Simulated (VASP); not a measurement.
Ca2C, 3 atoms in the cell. Symmetry: Fm-3m, No. 225, cubic system. The conventional cell has a = 6.257 Å, b = 6.257 Å, c = 6.257 Å, α = 90.00°, β = 90.00°, γ = 90.00°. Within 3.6 Å of C (site symmetry m-3m) lie 8 Ca at 2.71 Å. Ca (site symmetry -43m) has 4 C at 2.71 Å and 6 Ca at 3.13 Å within 3.6 Å. 

* Program: VASP 6.6.1
* Task: single point
* Functional: r2SCAN
* Potentials or basis: VASP PAW PBE potentials, release 64 (C, Ca_sv)
* Cutoff: 660 eV
* k mesh: 6 × 6 × 6
* Occupations: gaussian, width 0.001 eV
* Spin: no spin polarisation
* Dipole correction: no
* Further INCAR settings: ALGO = Normal; EDIFF = 1e-06; NBANDS = 19

Potentials or basis: VASP PAW PBE potentials, release 64 (C, Ca_sv).

The run is started by

```sh
$ cat potpaw_PBE.64/C/POTCAR potpaw_PBE.64/Ca_sv/POTCAR > POTCAR
$ cp INCAR.step1 INCAR
$ mpirun -np 1 vasp_std > vasp.out
$ cp INCAR.step2 INCAR
$ mpirun -np 1 vasp_std > vasp.out
```

Hardware: 1 thread of Intel(R) Xeon(R) Processor (Emerald Rapids) (shared host).

Question: How long does it take, and how much memory?

Answer: Run time: 2.8 min on 1 thread of Intel(R) Xeon(R) Processor (Emerald Rapids), with other jobs on the host, peak memory 0.27 GiB. Counts: k points 16.
